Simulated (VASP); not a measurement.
Input of a VASP 6.6.1 run:

The input INCAR:

```
SYSTEM = MgSnO2
PREC = Accurate
ENCUT = 520
EDIFF = 1E-6
ISMEAR = 0
SIGMA = 0.02
LREAL = .False.
LASPH = .True.
NELM = 60
ALGO = Normal
ISIF = 2
LWAVE = .False.
LCHARG = .False.
GGA = PE
NBANDS = 22
```

The input KPOINTS:

```
regular mesh
0
Gamma
  8 8 6
  0 0 0
```

Contents of POSCAR:

```
MgSnO2
1.0
    3.9001190015      0.0000000000      0.0000000000
    0.0000000000      3.9001190015      0.0000000000
    0.0000000000      0.0000000000      5.2764867646
Mg Sn O
1 1 2
Direct
    0.5000000000      0.5000000000      0.9009202067
    0.0000000000      0.0000000000      0.1980195197
    0.0000000000      0.5000000000      0.9905301368
    0.5000000000      0.0000000000      0.9905301368
```

Potentials or basis: VASP PAW PBE potentials, release 64 (Mg, Sn_d, O).

Command:

```bash
$ cat potpaw_PBE.64/Mg/POTCAR potpaw_PBE.64/Sn_d/POTCAR potpaw_PBE.64/O/POTCAR > POTCAR
$ mpirun -np 1 vasp_std > vasp.out
```

(1) What does it give for the largest force?

(2) Predict the pressure.

Results:

(1) 0.062 eV/Å.

(2) 0.0 GPa.

Run time: the PBE single point behind this (4 atoms in its input) took 2.3 min of wall time on one MPI rank of Intel Xeon 8259CL. The host was shared with other jobs.
